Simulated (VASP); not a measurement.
Wanted: the native input for a VASP 6.6.1 run.

- Task: single point
- Functional: LDA
- Potentials or basis: VASP PAW LDA potentials, release 64 (Si, Mo_sv)
- Cutoff: 400 eV
- k mesh: 10 × 10 × 1
- Occupations: methfessel-paxton, width 0.1 eV
- Spin: no spin polarisation
- Dipole correction: yes
- Further INCAR settings: ALGO = Normal; EDIFF = 1e-06; NBANDS = 31; NELMDL = -8

The structure of Si2Mo lies in POSCAR:

```
Si2Mo
1.0
    3.1752113407      0.0000000000      0.0000000000
    0.0000000000      3.1752113407      0.0000000000
    0.0000000000      0.0000000000     24.7142979578
Si Mo
4 2
Direct
    0.0000000000      0.0000000000      0.2427744462
    0.0000000000      1.0000000000      0.3429280440
    0.5000000000      0.5000000000      0.3953140480
    0.5000000000      0.5000000000      0.5036055272
    0.5000000000      0.5000000000      0.2896087900
    0.0000000000      0.0000000000      0.4463930341
```

The input as run:

INCAR

```
SYSTEM = Si2Mo
  ALGO = Normal
  DIPOL = 0.5 0.5 0.370
  EDIFF = 1E-6
  ENCUT = 400
  GGA_COMPAT = .FALSE.
  IDIPOL = 3
  ISIF = 2
  ISMEAR = 1
  LASPH = .TRUE.
  LCHARG = .TRUE.
  LDIPOL = .TRUE.
  LELF = .TRUE.
  LREAL = .FALSE.
  LVACPOTAV = .TRUE.
  LVHAR = .TRUE.
  LWAVE = .FALSE.
  NBANDS = 31
  NELM = 120
  NELMDL = -8
  PREC = Accurate
  SIGMA = 0.1
```

KPOINTS

```
k-points
0
G
  10 10 1
  0 0 0
```

Potentials or basis: VASP PAW LDA potentials, release 64 (Si, Mo_sv).

Run with:

```bash
$ cat potpaw_LDA.64/Si/POTCAR potpaw_LDA.64/Mo_sv/POTCAR > POTCAR
$ mpirun -np 1 vasp_std > vasp.out
```

Results of the run:

```json
{
 "Largest force": "1.213 eV/Å",
 "Band gap on the k mesh": "zero (bands 22 and 23 overlap by 0.62 eV)"
}
```

Wall time 3.2 min on 1 thread of Intel Xeon 8481C, on a shared host, peak memory 0.28 GiB.
